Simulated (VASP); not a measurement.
A run of VASP 6.6.1 is set up as follows.

The input INCAR:

```
SYSTEM = MgO
ALGO = Normal ; EDIFF = 1E-8
ENCUT = 600 ; GGA = PS
GGA_COMPAT = .FALSE. ; IBRION = 8
ISIF = 2 ; ISMEAR = 0
LASPH = .TRUE. ; LCHARG = .TRUE.
LEPSILON = .TRUE. ; LREAL = .FALSE.
LWAVE = .FALSE. ; NBANDS = 11
NELM = 120 ; NSW = 1
PREC = Accurate ; SIGMA = 0.01
```

KPOINTS

```
k-points
0
G
  10 10 10
  0 0 0
```

The input POSCAR:

```
MgO
1.0
    0.0000000000      2.1070991429      2.1070991429
    2.1070991429      0.0000000000      2.1070991429
    2.1070991429      2.1070991429      0.0000000000
Mg O
1 1
Direct
    0.0000000000      0.0000000000      0.0000000000
    0.5000000000      0.5000000000      0.5000000000
```

Potentials or basis: VASP PAW PBE potentials, release 64 (Mg, O).

Run with:

```sh
$ cat potpaw_PBE.64/Mg/POTCAR potpaw_PBE.64/O/POTCAR > POTCAR
$ mpirun -np 1 vasp_std > vasp.out
```

**Question.** What does it give for the electronic dielectric tensor (diagonal)?

**Answer.** 3.17.

**Question.** Predict the Born charges (mean of the diagonal).

**Answer.** Mg +1.97; O -1.97 e.

**Question.** What does it give for the highest phonon frequency at Γ, LO-TO splitting left out?

**Answer.** 390 cm⁻¹.

Phonon frequencies in cm⁻¹ (negative: imaginary):
| q point | frequencies |
| --- | --- |
| (0.000, 0.000, 0.000) | 0 0 0 390 390 390 |

Cost: the PBEsol phonon run behind this took 1.9 min of wall time on one MPI rank of Intel Xeon 8481C. The host was shared, so the time is rough.
